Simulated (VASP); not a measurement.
The system is Al.

```xyz
1
Lattice="-1.5759 1.6569 1.6580 1.4795 -1.5976 1.5023 1.6145 1.6362 -1.5987" Properties=species:S:1:pos:R:3 pbc="T T T"
Al    0.0000    0.0000    0.0000
```

- Program: VASP 6.6.1
- Task: relaxation of cell and atoms
- Functional: PBE
- Dispersion: D3(BJ)
- Potentials or basis: VASP PAW PBE potentials, release 64 (Al)
- Cutoff: 600 eV
- k mesh: 11 × 12 × 12
- Occupations: fermi-dirac, width 0.05 eV
- Spin: no spin polarisation

At the start: pressure 1.0 GPa; volume 16.08 Å³/atom.

Problem. Where does the relaxation end?

Solution. Over 23 steps the energy falls by 121.5 meV/atom and the volume is 15.79 Å³/atom (-1.8 %); space group C2/m (No. 12, to 0.1 Å) before, Fm-3m (No. 225, to 0.1 Å).

Step by step:
```tsv
step	energy change (eV)	largest force (eV/Å)	pressure (GPa)	volume (Å³)
1	0.0000	0.0000	0.99	16.08
2	-0.0106	0.0000	-0.57	16.30
3	-0.0129	0.0000	-1.42	16.45
4	-0.0166	0.0000	0.00	16.14
5	-0.0168	0.0000	0.41	16.06
6	-0.0234	0.0000	0.54	16.01
7	-0.0578	0.0000	1.11	15.83
8	-0.1090	0.0000	2.84	15.34
9	-0.1057	0.0000	4.07	15.14
10	-0.1097	0.0000	3.27	15.26
11	-0.1112	0.0000	2.93	15.30
12	-0.1116	0.0000	2.65	15.35
13	-0.1133	0.0000	2.24	15.41
14	-0.1171	0.0000	1.08	15.59
15	-0.1198	0.0000	-0.98	15.96
16	-0.1198	0.0000	-0.79	15.93
17	-0.1205	0.0000	-0.65	15.90
18	-0.1213	0.0000	-0.31	15.84
19	-0.1213	0.0000	-0.24	15.83
20	-0.1214	0.0000	-0.10	15.80
21	-0.1215	0.0000	0.12	15.76
22	-0.1215	0.0000	0.06	15.78
23	-0.1215	0.0000	-0.03	15.79
```

Final structure:
```
CELL_PARAMETERS angstrom
-1.38565 1.96760 1.38688
1.41085 -1.98412 1.43693
1.41389 1.99248 -1.41383
ATOMIC_POSITIONS crystal
Al 0.00000 0.00000 0.00000
```

Timing: the PBE+D3(BJ) cell relaxation behind this took 2.9 min (wall time) on one MPI rank of Intel Xeon 6975P-C (Granite Rapids). The command was `mpirun -np 1 vasp_std > vasp.out`. The host was shared, so the time is rough.
